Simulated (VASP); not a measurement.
# Ni (Fm-3m) in VASP: further runs

Runs on Ni. Level: r2SCAN. Tasks: single point.

All numbers are computed with VASP 6.6.1; they aren't measurements. Logs are shortened: lines on timing, memory, paths and dates and some standing lists are left out, and cuts for length are marked.

**1. The cell of the first run**

It takes space group Fm-3m (No. 225, cubic). Conventional cell: a = 3.538 Å, b = 3.538 Å, c = 3.538 Å, α = 90.00°, β = 90.00°, γ = 90.00°. Within 3.3 Å of Ni (site symmetry m-3m) lie 12 Ni at 2.50 Å.

**2. Single point, r2SCAN, collinear spin, ferromagnetic start**

Contents of POSCAR:

```
Ni
1.0
    0.0000000000      1.7691500000      1.7691500000
    1.7691500000      0.0000000000      1.7691500000
    1.7691500000      1.7691500000      0.0000000000
Ni
1
Direct
    0.0000000000      0.0000000000      0.0000000000
```

Contents of INCAR.step1:

```
SYSTEM = Ni
  PREC = Accurate
  ENCUT = 660
  ISMEAR = -1
  SIGMA = 0.01
  LREAL = .FALSE.
  LASPH = .TRUE.
  NELM = 200
  ISPIN = 2
  MAGMOM = 2
  LMAXMIX = 4
  NBANDS = 15
  GGA = PE
  ALGO = Normal
  EDIFF = 1E-5
  LWAVE = .TRUE.
  LCHARG = .FALSE.
  GGA_COMPAT = .FALSE.
```

Contents of INCAR.step2:

```
SYSTEM = Ni
  PREC = Accurate
  ENCUT = 660
  EDIFF = 1E-6
  ISMEAR = -1
  SIGMA = 0.01
  LREAL = .FALSE.
  LASPH = .TRUE.
  NELM = 200
  ALGO = Normal
  ISIF = 2
  LWAVE = .FALSE.
  LCHARG = .FALSE.
  ISPIN = 2
  MAGMOM = 2
  LORBIT = 11
  LMAXMIX = 4
  METAGGA = R2SCAN
  LMIXTAU = .TRUE.
  NBANDS = 15
  ISTART = 1
  GGA_COMPAT = .FALSE.
```

Contents of KPOINTS:

```
Automatic mesh
0
G
  12 12 12
  0 0 0
```

Potentials or basis: VASP PAW PBE potentials, release 64 (Ni).

Launch:

```console
> cat potpaw_PBE.64/Ni/POTCAR > POTCAR
> cp INCAR.step1 INCAR
> mpirun -np 1 vasp_std > vasp.out
> cp INCAR.step2 INCAR
> mpirun -np 1 vasp_std > vasp.out
```

OUTCAR:

```text
SYSTEM = Ni
   PREC = Accurate
   ENCUT = 660
   EDIFF = 1E-6
   ISMEAR = -1
   LREAL = .FALSE.
   LASPH = .TRUE.
   NELM = 200
   ISIF = 2
   ISPIN = 2
   LORBIT = 11
   METAGGA = R2SCAN
   ISTART = 1

 ion  position               nearest neighbor table
   1  0.000  0.000  0.000-

  LATTYP: Found a face centered cubic cell.
 ALAT       =     3.5383000000

  Lattice vectors:

 A1 = (   0.0000000000,   1.7691500000,   1.7691500000)
 A2 = (   1.7691500000,   0.0000000000,   1.7691500000)
 A3 = (   1.7691500000,   1.7691500000,   0.0000000000)

Analysis of symmetry for initial positions (statically):
=====================================================================
 Subroutine PRICEL returns:
 Original cell was already a primitive cell.

 Routine SETGRP: Setting up the symmetry group for a
 face centered cubic supercell.

 Subroutine GETGRP returns: Found 48 space group operations
 (whereof 48 operations were pure point group operations)
 out of a pool of 48 trial point group operations.

The static configuration has the point symmetry O_h .

Analysis of symmetry for dynamics (positions and initial velocities):
=====================================================================
 Subroutine PRICEL returns:
 Original cell was already a primitive cell.

 Routine SETGRP: Setting up the symmetry group for a
 face centered cubic supercell.

 Subroutine GETGRP returns: Found 48 space group operations
 (whereof 48 operations were pure point group operations)
 out of a pool of 48 trial point group operations.

The dynamic configuration has the point symmetry O_h .

Analysis of structural, dynamic, and magnetic symmetry:
=====================================================================
 Subroutine PRICEL returns:
 Original cell was already a primitive cell.

 Routine SETGRP: Setting up the symmetry group for a
 face centered cubic supercell.

 Subroutine GETGRP returns: Found 48 space group operations
 (whereof 48 operations were pure point group operations)
 out of a pool of 48 trial point group operations.

The overall configuration has the point symmetry O_h .

 Subroutine INISYM returns: Found 48 space group operations
 (whereof 48 operations are pure point group operations),
 and found     1 'primitive' translations

----------------------------------------------------------------------------------------

                                     Primitive cell

  volume of cell :      11.0745

  direct lattice vectors                    reciprocal lattice vectors
     0.000000000  1.769150000  1.769150000    -0.282621598  0.282621598  0.282621598
     1.769150000  0.000000000  1.769150000     0.282621598 -0.282621598  0.282621598
     1.769150000  1.769150000  0.000000000     0.282621598  0.282621598 -0.282621598

  length of vectors
     2.501955924  2.501955924  2.501955924     0.489514967  0.489514967  0.489514967
[... 123 lines left out ...]
  free energy    TOTEN  =       -11.93415362 eV

  energy without entropy =      -11.93399321  energy(sigma->0) =      -11.93407341

 E-fermi :   9.1045     XC(G=0): -14.2670

 val. band max:        9.0662748438   @ k =   0.4167   0.2500   0.0000
 cond. band min:       9.1282559527   @ k =   0.5000   0.1667   0.0833
 fundamental gap:      0.0619811088
 Fermi energy:         9.1045416250

 spin component 1

 k-point     1 :       0.0000    0.0000    0.0000
  band No.  band energies     occupation
      1      -0.1961      1.00000
      2       6.1451      1.00000
      3       6.1451      1.00000
      4       6.1451      1.00000
      5       7.4191      1.00000
      6       7.4191      1.00000
      7      33.4635      0.00000
      8      37.4647      0.00000
      9      37.4647      0.00000
     10      37.4647      0.00000
     11      40.0205      0.00000
     12      40.0206      0.00000
     13      40.0206      0.00000
     14      43.5366      0.00000
[... 403 lines left out ...]
      4       6.6095      1.00000
      5       7.8409      1.00000
      6      11.0652      0.00000
      7      15.1243      0.00000
      8      26.1177      0.00000
      9      31.0775      0.00000
     10      32.3429      0.00000
     11      41.6254      0.00000
     12      42.2023      0.00000
     13      48.9860      0.00000
     14      51.0425      0.00000
     15      52.7393      0.00000

 [... further k-points ...]

 spin component 2

 k-point     1 :       0.0000    0.0000    0.0000
  band No.  band energies     occupation
      1      -0.4756      1.00000
      2       7.5317      1.00000
      3       7.5317      1.00000
      4       7.5317      1.00000
      5       8.1846      1.00000
      6       8.1846      1.00000
      7      33.1766      0.00000
      8      37.5713      0.00000
      9      37.5713      0.00000
     10      37.5713      0.00000
     11      40.3232      0.00000
     12      40.3232      0.00000
     13      40.3232      0.00000
     14      43.6034      0.00000
[... 403 lines left out ...]
      4       7.5216      1.00000
      5       9.1730      0.00107
      6      11.5012      0.00000
      7      15.6964      0.00000
      8      26.2470      0.00000
      9      31.2664      0.00000
     10      32.4379      0.00000
     11      41.8663      0.00000
     12      42.3207      0.00000
     13      49.5425      0.00000
     14      52.2888      0.00000
     15      53.7072      0.00000

 [... further k-points ...]

------------------------ aborting loop because EDIFF is reached ----------------------------------------

  FORCE on cell =-STRESS in cart. coord.  units (eV):
  Direction    XX          YY          ZZ          XY          YZ          ZX
  --------------------------------------------------------------------------------------
  -------------------------------------------------------------------------------------
  Total       -0.6641269     -0.6641269     -0.6641269     -0.0000000      0.0000000     -0.0000000
  in kB      -96.0810420    -96.0810420    -96.0810420     -0.0000000      0.0000000     -0.0000000
  external PRESSURE =     -96.0810420 kB  Pullay stress =       0.0000000 kB

 VOLUME and BASIS-vectors are now :
 -----------------------------------------------------------------------------
  energy-cutoff  :      660.00
  volume of cell :       11.07
      direct lattice vectors                 reciprocal lattice vectors
     0.000000000  1.769150000  1.769150000    -0.282621598  0.282621598  0.282621598
     1.769150000  0.000000000  1.769150000     0.282621598 -0.282621598  0.282621598
     1.769150000  1.769150000  0.000000000     0.282621598  0.282621598 -0.282621598

 POSITION                                       TOTAL-FORCE (eV/Angst)
 -----------------------------------------------------------------------------------
      0.00000      0.00000      0.00000         0.000000      0.000000      0.000000
 -----------------------------------------------------------------------------------
    total drift:                                0.000000      0.000000     -0.000000

  FREE ENERGIE OF THE ION-ELECTRON SYSTEM (eV)
  ---------------------------------------------------
  free  energy   TOTEN  =       -11.9341536150 eV

  energy  without entropy=      -11.9339932088  energy(sigma->0) =      -11.93407341

 total charge

# of ion       s       p       d       tot
------------------------------------------
    1        0.507   0.503   8.303   9.313

 magnetization (x)

# of ion       s       p       d       tot
------------------------------------------
    1       -0.010  -0.046   0.830   0.774
```

OUTCAR.step1:

```text
SYSTEM = Ni
   PREC = Accurate
   ENCUT = 660
   ISMEAR = -1
   LREAL = .FALSE.
   LASPH = .TRUE.
[... 1102 lines left out ...]
 -----------------------------------------------------------------------------------
      0.00000      0.00000      0.00000         0.000000      0.000000      0.000000
 -----------------------------------------------------------------------------------
    total drift:                               -0.000000      0.000000      0.000000

  FREE ENERGIE OF THE ION-ELECTRON SYSTEM (eV)
  ---------------------------------------------------
  free  energy   TOTEN  =        -5.4681847961 eV

  energy  without entropy=       -5.4678363780  energy(sigma->0) =       -5.46801059
```

OSZICAR.step1:

```text
N       E                     dE             d eps       ncg     rms          rms(c)
DAV:   1     0.377395749558E+02    0.37740E+02   -0.53108E+03  4552   0.111E+03
DAV:   2    -0.462940951574E+01   -0.42369E+02   -0.39211E+02  4796   0.183E+02
DAV:   3    -0.631088319268E+01   -0.16815E+01   -0.16623E+01  5286   0.342E+01
DAV:   4    -0.632192328206E+01   -0.11040E-01   -0.11039E-01  5216   0.265E+00
DAV:   5    -0.632205890072E+01   -0.13562E-03   -0.13562E-03  5440   0.263E-01    0.110E+01
DAV:   6    -0.584830372762E+01    0.47376E+00   -0.13372E+01  6238   0.420E+01    0.624E+00
DAV:   7    -0.548275431857E+01    0.36555E+00   -0.25782E+00  5785   0.162E+01    0.180E+00
DAV:   8    -0.547258685925E+01    0.10167E-01   -0.17284E-02  5124   0.848E-01    0.972E-01
DAV:   9    -0.546892154866E+01    0.36653E-02   -0.29128E-03  6655   0.340E-01    0.342E-01
DAV:  10    -0.546817948183E+01    0.74207E-03   -0.10468E-03  7036   0.206E-01    0.590E-02
DAV:  11    -0.546818479615E+01   -0.53143E-05   -0.30897E-05  4794   0.340E-02
   1 F= -.54681848E+01 E0= -.54680106E+01  d E =-.348418E-03  mag=     0.6919
```

Run time: 1.7 min. Hardware: 1 thread of Intel Xeon 8481C, shared host; peak memory 0.17 GiB.

What came out:

| Property | Result |
| --- | --- |
| Free energy | -11.9342 eV |
| Pressure | -9.6 GPa |
| Net moment | 0.75 μB per cell |
| Site moments | Ni +0.77 μB |
| Valence electrons inside the program's atomic spheres | Ni 9.31 |

Levels at points of the mesh, in eV from the Fermi level:
Spin up:
| k point | band 1 | band 2 | band 3 | band 4 | band 5 | band 6 | band 7 | band 8 | band 9 | band 10 |
| --- | --- | --- | --- | --- | --- | --- | --- | --- | --- | --- |
| (0.00, 0.00, 0.00) | -9.30 | -2.96 | -2.96 | -2.96 | -1.69 | -1.69 | 24.36 | 28.36 | 28.36 | 28.36 |
| (0.50, 0.00, 0.00) | -5.23 | -2.87 | -2.87 | -1.12 | -1.12 | -0.39 | 5.47 | 22.82 | 25.28 | 25.28 |
| (0.50, 0.50, 0.00) | -4.99 | -4.67 | -1.06 | -1.06 | -1.00 | 2.45 | 9.15 | 15.21 | 15.21 | 19.81 |
Spin down:
| k point | band 1 | band 2 | band 3 | band 4 | band 5 | band 6 | band 7 | band 8 |
| --- | --- | --- | --- | --- | --- | --- | --- | --- |
| (0.00, 0.00, 0.00) | -9.58 | -1.57 | -1.57 | -1.57 | -0.92 | -0.92 | 24.07 | 28.47 |
| (0.50, 0.00, 0.00) | -4.53 | -1.93 | -1.93 | -0.64 | 0.16 | 0.16 | 6.18 | 22.68 |
| (0.50, 0.50, 0.00) | -4.57 | -3.59 | -0.19 | 0.53 | 0.53 | 2.17 | 9.50 | 15.25 |

Caveat: the cell stands under tension; the PAW data sets were made with another functional, which shifts forces and pressure a little.

**3. Single point, r2SCAN, collinear spin, ferromagnetic start**

POSCAR is that of step 2.

Contents of INCAR.step1:

```
ALGO = Normal ; EDIFF = 1E-5
ENCUT = 660 ; GGA = PE
GGA_COMPAT = False ; ISMEAR = -1
ISPIN = 2 ; LASPH = True
LCHARG = False ; LMAXMIX = 4
LREAL = False ; LWAVE = True
MAGMOM = 2 ; NBANDS = 15
NELM = 200 ; PREC = Accurate
SIGMA = 0.1
```

Contents of INCAR.step2:

```
ALGO = Normal ; EDIFF = 1E-6
ENCUT = 660 ; GGA_COMPAT = False
ISIF = 2 ; ISMEAR = -1
ISPIN = 2 ; ISTART = 1
LASPH = True ; LCHARG = False
LMAXMIX = 4 ; LMIXTAU = True
LORBIT = 11 ; LREAL = False
LWAVE = False ; MAGMOM = 2
METAGGA = R2SCAN ; NBANDS = 15
NELM = 200 ; PREC = Accurate
SIGMA = 0.1
```

Contents of KPOINTS:

```
k-points
0
Gamma
  12 12 12
```

Potentials or basis: VASP PAW PBE potentials, release 64 (Ni).

Launch:

```console
> cat potpaw_PBE.64/Ni/POTCAR > POTCAR
> cp INCAR.step1 INCAR
> mpirun -np 1 vasp_std > vasp.out
> cp INCAR.step2 INCAR
> mpirun -np 1 vasp_std > vasp.out
```

Wall time 1.9 min (1 thread of Intel Xeon (Emerald Rapids), shared host); peak memory 0.17 GiB.

Results (log left out):

```
Free energy                                           : -11.9520 eV
Pressure                                              : -9.4 GPa
Net moment                                            : 0.73 μB per cell
Site moments                                          : Ni +0.76 μB
Valence electrons inside the program's atomic spheres : Ni 9.31
```

Levels at points of the mesh, in eV from the Fermi level:
Spin up:
```csv
k point,band 2,band 3,band 4,band 5,band 6,band 7,band 8,band 9
"(0.00, 0.00, 0.00)",-2.89,-2.89,-2.89,-1.63,-1.63,24.39,28.40,28.40
"(0.50, 0.00, 0.00)",-2.81,-2.81,-1.06,-1.06,-0.35,5.52,22.85,25.33
"(0.50, 0.50, 0.00)",-4.60,-0.99,-0.99,-0.94,2.49,9.20,15.25,15.25
```
Spin down:
| k point | band 1 | band 2 | band 3 | band 4 | band 5 | band 6 | band 7 | band 8 |
| --- | --- | --- | --- | --- | --- | --- | --- | --- |
| (0.00, 0.00, 0.00) | -9.53 | -1.54 | -1.54 | -1.54 | -0.86 | -0.86 | 24.12 | 28.51 |
| (0.50, 0.00, 0.00) | -4.49 | -1.88 | -1.88 | -0.59 | 0.20 | 0.20 | 6.22 | 22.72 |
| (0.50, 0.50, 0.00) | -4.51 | -3.55 | -0.14 | 0.56 | 0.56 | 2.22 | 9.54 | 15.30 |

Caveat: the cell stands under tension; the PAW data sets were made with another functional, which shifts forces and pressure a little.
